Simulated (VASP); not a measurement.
# ZnSnN2: single point with PBE

Crystal: ZnSnN2.

```
Zn Sn N
1.0
     1.67190    0.96527    5.43666
    -1.67190    0.96527    5.43666
     0.00000   -1.93054    5.43666
Zn Sn N
1 1 2
Direct
  0.00000 0.00000 0.00000
  0.50000 0.50000 0.50000
  0.24294 0.24294 0.24294
  0.75706 0.75706 0.75706
```

This cell differs from its parent crystal: strain +5.6%.

```yaml
Program: VASP 6.6.1
Task: single point
Functional: PBE
Potentials_or_basis: VASP PAW PBE potentials, release 64 (Zn, Sn_d, N)
Cutoff: 520 eV
k_mesh: 10 × 10 × 10
Occupations: fermi-dirac, width 0.02 eV
Spin: no spin polarisation
```

```json
{"Pressure": "-14.7 GPa", "Largest force": "0.136 eV/Å", "Band gap on the k mesh": "zero (bands 18 and 19 overlap by 0.26 eV)"}
```

Forces in eV/Å, atoms in the order of the input:
```
Zn   0.000  0.000  0.000
Sn   0.000  0.000  0.000
N    0.000  0.000  0.136
N    0.000  0.000 -0.136
```

Stress tensor (GPa, compression positive):
```
-15.67   0.00   0.00
  0.00 -15.67   0.00
  0.00   0.00 -12.79
```

Levels at points of the mesh, in eV from the Fermi level:
```tsv
k point	band 16	band 17	band 18	band 19	band 20	band 21
(0.00, 0.00, 0.00)	-0.59	-0.51	-0.30	-0.30	3.04	6.28
(0.50, 0.00, 0.00)	-2.09	-2.09	-0.98	2.43	3.17	6.29
(0.50, 0.50, 0.00)	-2.27	-0.27	-0.20	0.26	3.30	6.20
(0.50, 0.50, 0.50)	-0.65	-0.51	-0.51	2.16	2.93	6.41
```

Run time: 4.5 min on 1 thread of Intel(R) Xeon(R) 6975P-C (Granite Rapids) (shared host), peak memory 0.42 GiB.

Caveat: the cell differs from its parent crystal (strain +5.6%); the cell stands under tension; semilocal functionals underestimate gaps, and a narrow one can read as zero; spin-orbit coupling is left out, which moves the levels of the heavy elements.
